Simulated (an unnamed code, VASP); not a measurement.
## One calculation of SnO2, two programs

```xyz
6
Lattice="-1.9861 1.9861 5.0902 1.9861 -1.9861 5.0902 1.9861 1.9861 -5.0902" Properties=species:S:1:pos:R:3 pbc="T T T"
Sn    0.0000    1.9861    2.5451
Sn    0.0000    0.0000    0.0000
O     0.0000    0.0000    8.1137
O     0.0000    1.9861    4.6117
O     0.0000    0.0000    2.0666
O     0.0000    1.9861    0.4785
```

Alike in both runs: task single point; functional LDA; k mesh 10 × 10 × 10; occupations gaussian, width 0.02 eV; no spin polarisation.

|  | VASP | unnamed code |
| --- | --- | --- |
| version | VASP 6.6.1 | unnamed code |
| potentials or method | VASP PAW LDA potentials, release 64 (Sn_d, O) | scalar-relativistic, plane waves, PAW |
| plane-wave cutoff (eV) | 520 | 420 |
| valence electrons in the cell | 52 | 52 |

|  | VASP | unnamed code | unnamed code less VASP |
| --- | --- | --- | --- |
| gap on the k mesh at the Fermi level (eV) | 1.77 | 1.73 | -0.031 |
| least direct gap on the mesh (eV) | 2.16 | 2.13 | -0.032 |

LDA's correlation is that of Perdew and Zunger in VASP and of Perdew and Wang (1992) in the unnamed code.

Run times:

- unnamed code: 52 s of wall time on 1 thread of an Intel Xeon at 2.5 GHz (Skylake/Cascade Lake), started by `dft run input.yaml --threads 1 --pin off --max-ram 2560MiB --backend cpu --events-out ev --progress --plain --runs-dir out`.

Each time is that of a single run on a host shared with other jobs, which can slow it. A time includes anything else that the run computed. The unnamed code was a development build.
